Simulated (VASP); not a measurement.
Al16HRu16 (a cell with a defect), 33 atoms in the cell. The cell holds a defect, 33 atoms: a = 8.495 Å, b = 8.495 Å, c = 8.495 Å, α = 60.00°, β = 60.00°, γ = 60.00°. 

- Program: VASP 6.6.1
- Task: single point
- Functional: PBE
- Potentials or basis: VASP PAW PBE potentials, release 64 (Al, Ru_pv, H)
- Cutoff: 520 eV
- k mesh: 4 × 4 × 4
- Occupations: methfessel-paxton, width 0.1 eV
- Spin: no spin polarisation
- Dipole correction: no
- Further INCAR settings: LREAL = Auto; ALGO = Normal; EDIFF = 1e-07; NBANDS = 158

Potentials or basis: VASP PAW PBE potentials, release 64 (Al, Ru_pv, H).

Command:

```bash
$ cat potpaw_PBE.64/Al/POTCAR potpaw_PBE.64/Ru_pv/POTCAR potpaw_PBE.64/H/POTCAR > POTCAR
$ mpirun -np 1 vasp_std > vasp.out
```

Hardware: 1 × NVIDIA H100 80GB with 1 thread of AMD EPYC 7R13 Processor (Zen 3), on a shared host.

Problem. How long does it take, and how much memory?

Solution. It took 24 min on 1 × NVIDIA H100 80GB with 1 thread of AMD EPYC 7R13 Processor (Zen 3) (shared host), peak memory 2.5 GiB. Counts: scf iterations 23, k points 36.
